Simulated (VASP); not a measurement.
# Sc (Fm-3m) in VASP: notebook, part 2 of 3

VASP 6.6.1. Earlier steps stand in the parts before.

## (4) Electric field gradients, PBE

This run uses another cell than the first one, of 24.64 Å³/atom.

Contents of INCAR:

```
SYSTEM = Sc
PREC     = Accurate       ! precision mode
ENCUT    = 520            ! plane-wave cutoff, eV
EDIFF    = 1E-8           ! SCF threshold, eV
ISMEAR   = -1             ! smearing method
SIGMA    = 0.03           ! smearing width, eV
LREAL    = .False.        ! projectors in reciprocal space
LASPH    = .True.         ! aspherical terms in the spheres
NELM     = 80             ! most SCF steps
ALGO     = Normal         ! electronic algorithm
ISIF     = 2              ! what is computed and relaxed
LWAVE    = .False.        ! write WAVECAR
LCHARG   = .False.        ! write CHGCAR
GGA      = PE             ! functional
LEFG     = .True.       
NBANDS   = 12             ! bands
```

Contents of KPOINTS:

```
Automatic mesh
0
Gamma
  13 13 13
  0 0 0
```

Contents of POSCAR:

```
Sc
1.0
    0.0000000000      2.3097181002      2.3097181002
    2.3097181002      0.0000000000      2.3097181002
    2.3097181002      2.3097181002      0.0000000000
Sc
1
Direct
    0.0000000000      0.0000000000      0.0000000000
```

Potentials or basis: VASP PAW PBE potentials, release 64 (Sc_sv).

The run is started by

```
> cat potpaw_PBE.64/Sc_sv/POTCAR > POTCAR
> mpirun -np 1 vasp_std > vasp.out
```

OUTCAR:

```text
SYSTEM = Sc
   PREC = Accurate
   ENCUT = 520
   EDIFF = 1E-8
   ISMEAR = -1
   LREAL = .False.
   LASPH = .True.
   NELM = 80
   ISIF = 2
   GGA = PE

 ion  position               nearest neighbor table
   1  0.000  0.000  0.000-

  LATTYP: Found a face centered cubic cell.
 ALAT       =     4.6194362004

  Lattice vectors:

 A1 = (   0.0000000000,   2.3097181002,   2.3097181002)
 A2 = (   2.3097181002,   0.0000000000,   2.3097181002)
 A3 = (   2.3097181002,   2.3097181002,   0.0000000000)

Analysis of symmetry for initial positions (statically):
=====================================================================
 Subroutine PRICEL returns:
 Original cell was already a primitive cell.

 Routine SETGRP: Setting up the symmetry group for a
 face centered cubic supercell.

 Subroutine GETGRP returns: Found 48 space group operations
 (whereof 48 operations were pure point group operations)
 out of a pool of 48 trial point group operations.

The static configuration has the point symmetry O_h .

Analysis of symmetry for dynamics (positions and initial velocities):
=====================================================================
 Subroutine PRICEL returns:
 Original cell was already a primitive cell.

 Routine SETGRP: Setting up the symmetry group for a
 face centered cubic supercell.

 Subroutine GETGRP returns: Found 48 space group operations
 (whereof 48 operations were pure point group operations)
 out of a pool of 48 trial point group operations.

The dynamic configuration has the point symmetry O_h .
[... 159 lines left out ...]
      7       5.3220      0.00000
      8       5.3220      0.00000
      9       6.6982      0.00000
     10       6.6982      0.00000
     11      16.2449      0.00000
     12      19.6366      0.00000
[... 331 lines left out ...]
 k-point    24 :       0.4615    0.1538    0.0000
  band No.  band energies     occupation
      1     -45.6343      2.00000
      2     -24.4551      2.00000
      3     -24.2063      2.00000
      4     -24.1836      2.00000
      5       2.0393      2.00000
      6       3.7260      1.27791
      7       4.8856      0.00000
      8       5.6511      0.00000
      9       7.6194      0.00000
     10       7.6957      0.00000
     11      11.0629      0.00000
     12      15.6869      0.00000

 [... further k-points ...]

------------------------ aborting loop because EDIFF is reached ----------------------------------------

  FORCE on cell =-STRESS in cart. coord.  units (eV):
  Direction    XX          YY          ZZ          XY          YZ          ZX
  --------------------------------------------------------------------------------------
  -------------------------------------------------------------------------------------
  Total        0.0043942      0.0043942      0.0043942     -0.0000000     -0.0000000      0.0000000
  in kB        0.2856854      0.2856854      0.2856854     -0.0000000     -0.0000000      0.0000000
  external PRESSURE =       0.2856854 kB  Pullay stress =       0.0000000 kB

 VOLUME and BASIS-vectors are now :
 -----------------------------------------------------------------------------
  energy-cutoff  :      520.00
  volume of cell :       24.64
      direct lattice vectors                 reciprocal lattice vectors
     0.000000000  2.309718100  2.309718100    -0.216476634  0.216476634  0.216476634
     2.309718100  0.000000000  2.309718100     0.216476634 -0.216476634  0.216476634
     2.309718100  2.309718100  0.000000000     0.216476634  0.216476634 -0.216476634

 POSITION                                       TOTAL-FORCE (eV/Angst)
 -----------------------------------------------------------------------------------
      0.00000      0.00000      0.00000         0.000000      0.000000      0.000000
 -----------------------------------------------------------------------------------
    total drift:                                0.000000      0.000000      0.000000

  FREE ENERGIE OF THE ION-ELECTRON SYSTEM (eV)
  ---------------------------------------------------
  free  energy   TOTEN  =        -6.2038276896 eV

  energy  without entropy=       -6.1974384307  energy(sigma->0) =       -6.20063306

 Electric field gradients (V/A^2)
---------------------------------------------------------------------
 ion       V_xx      V_yy      V_zz      V_xy      V_xz      V_yz
---------------------------------------------------------------------
   1       0.000     0.000    -0.000    -0.001    -0.001    -0.001
---------------------------------------------------------------------

 Electric field gradients after diagonalization (V/A^2)
 (convention: |V_zz| > |V_xx| > |V_yy|)
----------------------------------------------------------------------
 ion       V_xx      V_yy      V_zz     asymmetry (V_yy - V_xx)/ V_zz
----------------------------------------------------------------------
   1       0.001     0.001    -0.001       0.000
----------------------------------------------------------------------

           NMR quadrupolar parameters

 Cq : quadrupolar parameter    Cq=e*Q*V_zz/h
 eta: asymmetry parameters     (V_yy - V_xx)/ V_zz
 Q  : nuclear electric quadrupole moment in mb (millibarn)
----------------------------------------------------------------------
 ion       Cq(MHz)       eta       Q (mb)
----------------------------------------------------------------------
   1      -0.000       0.000       1.000
----------------------------------------------------------------------
```

OSZICAR:

```text
N       E                     dE             d eps       ncg     rms          rms(c)
DAV:   1     0.735207258537E+02    0.73521E+02   -0.50594E+03  2024   0.899E+02
DAV:   2    -0.546005731255E+01   -0.78981E+02   -0.77466E+02  2016   0.288E+02
DAV:   3    -0.687557415500E+01   -0.14155E+01   -0.13898E+01  2620   0.487E+01
DAV:   4    -0.689744995516E+01   -0.21876E-01   -0.21859E-01  2516   0.489E+00
DAV:   5    -0.689787748188E+01   -0.42753E-03   -0.42752E-03  2728   0.662E-01    0.532E+00
DAV:   6    -0.628501115844E+01    0.61287E+00   -0.92468E-01  3040   0.137E+01    0.156E+00
DAV:   7    -0.620867339896E+01    0.76338E-01   -0.18071E-01  3188   0.581E+00    0.593E-01
DAV:   8    -0.620476504948E+01    0.39083E-02   -0.17753E-02  2544   0.193E+00    0.201E-01
DAV:   9    -0.620384335745E+01    0.92169E-03   -0.32524E-03  3008   0.817E-01    0.338E-02
DAV:  10    -0.620383006220E+01    0.13295E-04   -0.12614E-04  3120   0.141E-01    0.121E-02
DAV:  11    -0.620382740917E+01    0.26530E-05   -0.90489E-06  3128   0.420E-02    0.131E-03
DAV:  12    -0.620382758538E+01   -0.17622E-06   -0.10490E-07  3092   0.407E-03    0.405E-04
DAV:  13    -0.620382769923E+01   -0.11385E-06   -0.13976E-08  2440   0.149E-03    0.226E-05
DAV:  14    -0.620382768961E+01    0.96200E-08   -0.16685E-10  1184   0.153E-04
   1 F= -.62038277E+01 E0= -.62006331E+01  d E =-.638926E-02
```

stdout:

```text
POSCAR found type information on POSCAR Sc
 POSCAR found :  1 types and       1 ions
 scaLAPACK will be used
 LDA part: xc-table for (Slater+PW92), standard interpolation
 POSCAR, INCAR and KPOINTS ok, starting setup
 FFT: planning ... GRIDC
 FFT: planning ... GRID_SOFT
 FFT: planning ... GRID
 WAVECAR not read
 entering main loop
ion   1
```

Wall time 27 s (1 thread of Intel Xeon 8259CL, shared host); peak memory 0.15 GiB.

Results:

| Item | Value |
| --- | --- |
| Free energy | -6.2038 eV |
| Pressure | 0.0 GPa |
| Band gap on the k mesh | zero (an odd number of electrons rules out a gap without spin polarisation) |
| Largest electric field gradient by atom | zero within the noise of the run |

Levels at points of the mesh, in eV from the Fermi level:
```tsv
k point	band 1	band 2	band 3	band 4	band 5	band 6	band 7	band 8	band 9	band 10
(0.00, 0.00, 0.00)	-49.44	-27.85	-27.85	-27.85	-5.19	1.58	1.58	1.58	2.96	2.96
```

## (5) Electric field gradients, PBE

This run uses another cell than the first one, of 24.64 Å³/atom.

Contents of INCAR:

```
ALGO = Normal
EDIFF = 1E-8
ENCUT = 520
GGA = PE
ISIF = 2
ISMEAR = -1
LASPH = True
LCHARG = False
LEFG = True
LREAL = False
LWAVE = False
NBANDS = 12
NELM = 80
PREC = Accurate
SIGMA = 0.03
```

Contents of KPOINTS:

```
k-points
0
Gamma
  13 13 13
```

POSCAR is that of step 4.

Potentials or basis: VASP PAW PBE potentials, release 64 (Sc_sv).

The run is started by

```
> cat potpaw_PBE.64/Sc_sv/POTCAR > POTCAR
> mpirun -np 1 vasp_std > vasp.out
```

OUTCAR:

```text
EDIFF = 1E-8
   ENCUT = 520
   GGA = PE
   ISIF = 2
   ISMEAR = -1
   LASPH = True
   LREAL = False
   NELM = 80
   PREC = Accurate

 ion  position               nearest neighbor table
   1  0.000  0.000  0.000-

  LATTYP: Found a face centered cubic cell.
 ALAT       =     4.6194362004

  Lattice vectors:

 A1 = (   0.0000000000,   2.3097181002,   2.3097181002)
 A2 = (   2.3097181002,   0.0000000000,   2.3097181002)
 A3 = (   2.3097181002,   2.3097181002,   0.0000000000)

Analysis of symmetry for initial positions (statically):
=====================================================================
 Subroutine PRICEL returns:
 Original cell was already a primitive cell.

 Routine SETGRP: Setting up the symmetry group for a
 face centered cubic supercell.

[... 539 lines left out ...]
  in kB        0.2856854      0.2856854      0.2856854     -0.0000000     -0.0000000      0.0000000
  external PRESSURE =       0.2856854 kB  Pullay stress =       0.0000000 kB

 VOLUME and BASIS-vectors are now :
 -----------------------------------------------------------------------------
  energy-cutoff  :      520.00
  volume of cell :       24.64
      direct lattice vectors                 reciprocal lattice vectors
     0.000000000  2.309718100  2.309718100    -0.216476634  0.216476634  0.216476634
     2.309718100  0.000000000  2.309718100     0.216476634 -0.216476634  0.216476634
     2.309718100  2.309718100  0.000000000     0.216476634  0.216476634 -0.216476634

 POSITION                                       TOTAL-FORCE (eV/Angst)
 -----------------------------------------------------------------------------------
      0.00000      0.00000      0.00000         0.000000      0.000000      0.000000
 -----------------------------------------------------------------------------------
    total drift:                                0.000000      0.000000      0.000000

  FREE ENERGIE OF THE ION-ELECTRON SYSTEM (eV)
  ---------------------------------------------------
  free  energy   TOTEN  =        -6.2038276896 eV

  energy  without entropy=       -6.1974384307  energy(sigma->0) =       -6.20063306

 Electric field gradients (V/A^2)
---------------------------------------------------------------------
 ion       V_xx      V_yy      V_zz      V_xy      V_xz      V_yz
---------------------------------------------------------------------
   1       0.000     0.000    -0.000    -0.001    -0.001    -0.001
---------------------------------------------------------------------

 Electric field gradients after diagonalization (V/A^2)
 (convention: |V_zz| > |V_xx| > |V_yy|)
----------------------------------------------------------------------
 ion       V_xx      V_yy      V_zz     asymmetry (V_yy - V_xx)/ V_zz
----------------------------------------------------------------------
   1       0.001     0.001    -0.001       0.000
----------------------------------------------------------------------

           NMR quadrupolar parameters

 Cq : quadrupolar parameter    Cq=e*Q*V_zz/h
 eta: asymmetry parameters     (V_yy - V_xx)/ V_zz
 Q  : nuclear electric quadrupole moment in mb (millibarn)
----------------------------------------------------------------------
 ion       Cq(MHz)       eta       Q (mb)
----------------------------------------------------------------------
   1      -0.000       0.000       1.000
----------------------------------------------------------------------
```

OSZICAR:

```text
N       E                     dE             d eps       ncg     rms          rms(c)
DAV:   1     0.735207258537E+02    0.73521E+02   -0.50594E+03  2024   0.899E+02
DAV:   2    -0.546005731255E+01   -0.78981E+02   -0.77466E+02  2016   0.288E+02
DAV:   3    -0.687557415500E+01   -0.14155E+01   -0.13898E+01  2620   0.487E+01
DAV:   4    -0.689744995516E+01   -0.21876E-01   -0.21859E-01  2516   0.489E+00
DAV:   5    -0.689787748188E+01   -0.42753E-03   -0.42752E-03  2728   0.662E-01    0.532E+00
DAV:   6    -0.628501115844E+01    0.61287E+00   -0.92468E-01  3040   0.137E+01    0.156E+00
DAV:   7    -0.620867339896E+01    0.76338E-01   -0.18071E-01  3188   0.581E+00    0.593E-01
DAV:   8    -0.620476504948E+01    0.39083E-02   -0.17753E-02  2544   0.193E+00    0.201E-01
DAV:   9    -0.620384335745E+01    0.92169E-03   -0.32524E-03  3008   0.817E-01    0.338E-02
DAV:  10    -0.620383006220E+01    0.13295E-04   -0.12614E-04  3120   0.141E-01    0.121E-02
DAV:  11    -0.620382740917E+01    0.26530E-05   -0.90489E-06  3128   0.420E-02    0.131E-03
DAV:  12    -0.620382758538E+01   -0.17622E-06   -0.10490E-07  3092   0.407E-03    0.405E-04
DAV:  13    -0.620382769923E+01   -0.11385E-06   -0.13976E-08  2440   0.149E-03    0.226E-05
DAV:  14    -0.620382768961E+01    0.96200E-08   -0.16685E-10  1184   0.153E-04
   1 F= -.62038277E+01 E0= -.62006331E+01  d E =-.638926E-02
```

It took 25 s on 1 thread of Intel Xeon 8259CL, shared host; peak memory 0.15 GiB.

What came out:

```
Free energy                             : -6.2038 eV
Pressure                                : 0.0 GPa
Band gap on the k mesh                  : zero (an odd number of electrons rules out a gap without spin polarisation)
Largest electric field gradient by atom : zero within the noise of the run
```

[end of part 2 of 3]
